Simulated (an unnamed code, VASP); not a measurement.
TaAl2: VASP beside the unnamed code

```xyz
6
Lattice="2.8231 0.1298 0.0001 0.1254 2.8224 0.0000 0.0029 -0.0016 13.5408" Properties=species:S:1:pos:R:3 pbc="T T T"
Ta   -0.0098   -0.0087    0.0003
Ta    0.0113    0.0080    6.7702
Al    1.4880    1.4869    4.6961
Al    1.4646    1.4636   11.4666
Al    1.4616    1.4645    2.0744
Al    1.4885    1.4860    8.8446
```

Change from the starting cell: cell x2, atoms moved at random (sigma 0.05 Å) and cell strained at random (1.5 %), then relaxed without symmetry.

Alike in both runs: functional PBE; k mesh 8 × 8 × 2; occupations gaussian, width 0.2 eV; no spin polarisation.

The unnamed code relaxed the structure, and its values are those at the end. VASP's run is a single point on that final structure, the one shown.

|  | VASP | unnamed code |
| --- | --- | --- |
| version | VASP 6.6.1 | unnamed code |
| potentials or method | VASP PAW PBE potentials, release 64 (Ta_pv, Al), cutoff 520 eV | scalar-relativistic, plane waves, PAW |
| valence electrons in the cell | 34 | 38 |

```tsv
	VASP	unnamed code	unnamed code less VASP
gap on the k mesh at the Fermi level (eV)	none	none	-
pressure (GPa)	0.0	0.0	-0.02
```

A gap of «none» marks a metal or a gap that the smearing closes. VASP's potentials hold 34 valence electrons a cell and the unnamed code's 38, so a difference there can come from the potentials and not from the codes.

Spin-orbit coupling is off throughout.

Cost of the runs:

- unnamed code: 146 s of wall time on 1 thread of an Intel Xeon Platinum 8375C (Ice Lake), started by `dft run input.yaml --threads 1 --pin off --max-ram 2560MiB --backend cpu --events-out ev --progress --plain --runs-dir out`.

Each run was timed once on a shared host, so it is rough. The unnamed code's time covers its whole relaxation, of 8 steps. The unnamed code was a development build. These times show the scale of the cost.
